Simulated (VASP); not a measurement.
Wanted: the native input for a VASP 6.6.1 run.

```yaml
Task: single point
Functional: r2SCAN
Potentials_or_basis: VASP PAW PBE potentials, release 64 (Be, Au)
Cutoff: 520 eV
k_mesh: 4 × 4 × 4
Occupations: methfessel-paxton, width 0.1 eV
Spin: no spin polarisation
Dipole_correction: no
Further_INCAR_settings: ALGO = Normal; EDIFF = 1e-07; NBANDS = 26
```

BeAu3:

```
CELL_PARAMETERS angstrom
4.01171 0.00000 0.00000
0.00000 4.01171 0.00000
0.00000 0.00000 4.01171
ATOMIC_POSITIONS crystal
Be 0.00828 0.00822 0.01599
Au 0.01204 0.49222 0.49868
Au 0.48644 0.00002 0.47329
Au 0.48171 0.47848 0.01907
```

The input as run:

POSCAR

```
BeAu3
1.0
    4.0117100000      0.0000000000      0.0000000000
    0.0000000000      4.0117100000      0.0000000000
    0.0000000000      0.0000000000      4.0117100000
Be Au
1 3
Direct
    0.0082800000      0.0082200000      0.0159900000
    0.0120363513      0.4922200000      0.4986800000
    0.4864400000      0.0000200000      0.4732900000
    0.4817100000      0.4784800000      0.0190700000
```

INCAR.step1

```
SYSTEM = BeAu3
PREC = Accurate
ENCUT = 520
ISMEAR = 1
SIGMA = 0.1
LREAL = .False.
LASPH = .True.
NELM = 80
NBANDS = 26
GGA = PE
ALGO = Normal
EDIFF = 1E-4
LWAVE = .True.
LCHARG = .False.
```

INCAR.step2

```
SYSTEM = BeAu3
PREC = Accurate
ENCUT = 520
EDIFF = 1E-7
ISMEAR = 1
SIGMA = 0.1
LREAL = .False.
LASPH = .True.
NELM = 80
ALGO = Normal
ISIF = 2
LWAVE = .False.
LCHARG = .False.
METAGGA = R2SCAN
LMIXTAU = .True.
NBANDS = 26
ISTART = 1
```

KPOINTS

```
regular mesh
0
Gamma
  4 4 4
  0 0 0
```

Potentials or basis: VASP PAW PBE potentials, release 64 (Be, Au).

Command:

```bash
$ cat potpaw_PBE.64/Be/POTCAR potpaw_PBE.64/Au/POTCAR > POTCAR
$ cp INCAR.step1 INCAR
$ mpirun -np 1 vasp_std > vasp.out
$ cp INCAR.step2 INCAR
$ mpirun -np 1 vasp_std > vasp.out
```

Results of the run:

* Pressure: -1.2 GPa
* Largest force: 1.858 eV/Å
* Band gap on the k mesh: zero (an odd number of electrons rules out a gap without spin polarisation)

Caveat: the k points lie up to 0.39 Å⁻¹ apart, too coarse for converged energies and pressures of a metal; the PAW data sets were made with another functional, which shifts forces and pressure a little; spin-orbit coupling is left out, which moves the levels of the heavy elements.

Run time: 97 s on 1 thread of Intel(R) Xeon(R) 6975P-C (Granite Rapids) (shared host), peak memory 0.2 GiB.
